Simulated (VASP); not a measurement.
Write the native input for VASP 6.6.1 that does the following.

```yaml
Task: single point
Functional: PBE
Potentials_or_basis: VASP PAW PBE potentials, release 64 (Ga_d, Co)
Cutoff: 520 eV
k_mesh: 20 × 20 × 20
Occupations: gaussian, width 0.1 eV
Spin: collinear spin
Starting_moments: "[0.0, 0.12] μB"
Dipole_correction: no
Further_INCAR_settings: ALGO = Normal; EDIFF = 1e-06; NBANDS = 22
```

The structure of GaCo lies in POSCAR:

```
GaCo
1.0
    2.8815790854      0.0000000000      0.0000000000
    0.0000000000      2.8815790854      0.0000000000
    0.0000000000      0.0000000000      2.8815790854
Ga Co
1 1
Direct
    0.5000000000      0.5000000000      0.5000000000
    0.0000000000      0.0000000000      0.0000000000
```

One way to write it, as run:

INCAR

```
SYSTEM = GaCo
PREC = Accurate
ENCUT = 520
EDIFF = 1E-6
ISMEAR = 0
SIGMA = 0.1
LREAL = .False.
LASPH = .True.
NELM = 150
ALGO = Normal
ISIF = 2
LWAVE = .False.
LCHARG = .True.
ISPIN = 2
MAGMOM = 0 0.12
LORBIT = 11
LMAXMIX = 4
GGA = PE
LELF = .True.
LVHAR = .True.
NBANDS = 22
```

KPOINTS

```
Automatic mesh
0
Gamma
  20 20 20
  0 0 0
```

Potentials or basis: VASP PAW PBE potentials, release 64 (Ga_d, Co).

Run with:

```console
$ cat potpaw_PBE.64/Ga_d/POTCAR potpaw_PBE.64/Co/POTCAR > POTCAR
$ mpirun -np 1 vasp_std > vasp.out
```

It gave:

* Pressure: 0.2 GPa
* Band gap on the k mesh: zero (filled and empty bands overlap)
* Net moment: 0.03 μB per cell
* Site moments: Ga -0.00; Co +0.04 μB
* Valence electrons inside the program's atomic spheres: Ga 11.78; Co 8.35

Wall time 2 min on 1 thread of AMD EPYC 9R45 96-Core Processor (Zen 5), with other jobs on the host, peak memory 0.31 GiB.
